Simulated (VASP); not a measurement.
Set up this calculation in VASP 6.6.1, as the native input.

* Task: relaxation of cell and atoms
* Functional: LDA
* Potentials or basis: VASP PAW LDA potentials, release 64 (Sr_sv)
* Cutoff: 500 eV
* k mesh: 10 × 10 × 10
* Occupations: gaussian, width 0.01 eV
* Spin: no spin polarisation
* Dipole correction: no
* Further INCAR settings: ALGO = Normal; EDIFF = 1e-07; IBRION = 2; EDIFFG = -0.002; NSW = 100; ISIF = 3

The structure of Sr lies in POSCAR:

```
Sr
1.0
    0.0000000000      3.0336031300      3.0336031300
    3.0336031300      0.0000000000      3.0336031300
    3.0336031300      3.0336031300      0.0000000000
Sr
1
Direct
    0.0000000000      0.0000000000      0.0000000000
```

These files were run (other wordings do the same):

INCAR

```
SYSTEM = Sr
  PREC = Accurate
  ENCUT = 500
  EDIFF = 1E-7
  ISMEAR = 0
  SIGMA = 0.01
  LREAL = .FALSE.
  LASPH = .TRUE.
  NELM = 120
  ALGO = Normal
  ISIF = 3
  LWAVE = .FALSE.
  LCHARG = .FALSE.
  IBRION = 2
  NSW = 100
  EDIFFG = -0.002
  GGA_COMPAT = .FALSE.
  NELMIN = 4
```

KPOINTS

```
regular mesh
0
G
  10 10 10
  0 0 0
```

Potentials or basis: VASP PAW LDA potentials, release 64 (Sr_sv).

Run with:

```console
$ cat potpaw_LDA.64/Sr_sv/POTCAR > POTCAR
$ mpirun -np 1 vasp_std > vasp.out
```

It gave:

The relaxed volume is 48.35 Å³/atom and the relaxed cell is a = 4.089 Å, b = 4.089 Å, c = 4.089 Å, α = 60.00°, β = 60.00°, γ = 60.00°. The space group after relaxing (to 0.1 Å) is Fm-3m (No. 225). The energy gained by relaxing is 40.0 meV/atom and the ionic steps are 4. The pressure after relaxing is 0.0 GPa.

Run time: 48 s on 1 thread of Intel Xeon 8481C (shared host), peak memory 0.18 GiB.
